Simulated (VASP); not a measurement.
Input of a VASP 6.6.1 run:

Contents of INCAR:

```
SYSTEM = B2W
ALGO = Normal
EDIFF = 1E-6
ENCUT = 500
GGA_COMPAT = .False.
ISIF = 2
ISMEAR = 0
LASPH = .True.
LCHARG = .False.
LREAL = .False.
LWAVE = .False.
NBANDS = 17
NELM = 120
PREC = Accurate
SIGMA = 0.05
```

Contents of KPOINTS:

```
k-points
0
Gamma
  18 18 14
  0 0 0
```

Contents of POSCAR:

```
B2W
1.0
    3.0200000000      0.0000000000      0.0000000000
   -1.5100000000      2.6153967200      0.0000000000
    0.0000000000      0.0000000000      3.0500000000
B W
2 1
Direct
    0.3333333300      0.6666666700      0.5000000000
    0.6666666700      0.3333333300      0.5000000000
    0.0000000000      0.0000000000      0.0000000000
```

Potentials or basis: VASP PAW LDA potentials, release 64 (B, W_sv).

The run is started by

```console
$ cat potpaw_LDA.64/B/POTCAR potpaw_LDA.64/W_sv/POTCAR > POTCAR
$ mpirun -np 1 vasp_std > vasp.out
```

What does it give for the pressure?

24.2 GPa.

What does it give for the band gap on the k mesh?

Zero (bands 10 and 11 overlap by 4.79 eV).

Stress tensor (GPa, compression positive):
```
18.74  0.00  0.00
 0.00 18.74  0.00
 0.00  0.00 35.14
```

Caveat: the stress differs along the axes, from 19 to 35 GPa; spin-orbit coupling is left out, which moves the levels of the heavy elements.

Timing: the LDA single point behind this (3 atoms in its input) took 67 s (wall time) on one MPI rank of Intel Xeon (Emerald Rapids). The host was shared, so the time is rough.
